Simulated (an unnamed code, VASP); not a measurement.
**Two plane-wave programs on BN**

Contents of INCAR:

```
SYSTEM = BN
PREC = Accurate ; ENCUT = 600
EDIFF = 1E-7 ; ISMEAR = 0
SIGMA = 0.02 ; LREAL = .FALSE.
LASPH = .TRUE. ; NELM = 120
ALGO = Normal ; ISIF = 3
LWAVE = .FALSE. ; LCHARG = .FALSE.
GGA = CA ; IBRION = 2
NSW = 100 ; EDIFFG = -0.002
GGA_COMPAT = .FALSE. ; NELMIN = 4
```

File KPOINTS:

```
regular mesh
0
G
  12 12 12
  0 0 0
```

The input POSCAR:

```
BN
1.0
    0.0000000000      1.7900533639      1.7900533639
    1.7900533639      0.0000000000      1.7900533639
    1.7900533639      1.7900533639      0.0000000000
B N
1 1
Direct
    0.0000000000      0.0000000000      0.0000000000
    0.2500000000      0.2500000000      0.2500000000
```

Input for the unnamed code:

```yaml
crystal:
  lattice:
    - [0.0, 1.7900533639, 1.7900533639]
    - [1.7900533639, 0.0, 1.7900533639]
    - [1.7900533639, 1.7900533639, 0.0]
  atoms:
    - { symbol: B, position: [0.0, 0.0, 0.0] }
    - { symbol: "N", position: [0.25, 0.25, 0.25] }
basis:
  ecutwfc: 420
kpoints:
  mp_grid: { grid: [12, 12, 12] }
hamiltonian:
  xc: lda
  pseudopotentials: { kind: paw, paw: { folder: soft_1 } }
scf:
  occupations: { method: gaussian, width: 0.02 }
output:
  forces: true
  stress: true
  eigenvalues: true
relax:
  adjacent_minimum: "off"
  f_tol: 0.002
  max_steps: 80
  cell: { stress_tol: 0.02 }
```

Alike in both runs: task relaxation of cell and atoms; functional LDA; k mesh 12 × 12 × 12; occupations gaussian, width 0.02 eV; no spin polarisation.

```csv
,VASP,unnamed code
version,VASP 6.6.1,unnamed code
potentials or method,"VASP PAW LDA potentials, release 64 (B, N), cutoff 600 eV","scalar-relativistic, plane waves, PAW"
valence electrons in the cell,8,8
```

```csv
,VASP,unnamed code,unnamed code less VASP
"gap on the k mesh at the Fermi level, each at its own relaxed structure (eV)",4.38,4.39,+0.014
relaxed volume (Å³/atom),5.75,5.73,-0.014
relaxed cell length with the largest relative difference (Å),2.533,2.531,-0.0020
```

LDA's correlation is that of Perdew and Zunger in VASP and of Perdew and Wang (1992) in the unnamed code.

Cost of the runs:

|  | unnamed code | VASP |
| --- | --- | --- |
| wall time | 0.8 s | not given |
| run on | 4 threads | 1 core |
| processor | Intel Xeon 6975P-C (Granite Rapids) | Intel Xeon 6975P-C (Granite Rapids) |
| launch command | `dft run input.yaml --threads 4 --pin off --max-ram 10240MiB --backend cpu --events-out ev --progress --plain --runs-dir out` | `mpirun -np 1 vasp_std > vasp.out` |

Each run was timed once on a shared host, so it is rough. The unnamed code's time covers its whole relaxation, of 4 steps. The unnamed code was a development build. These times show the scale of the cost.
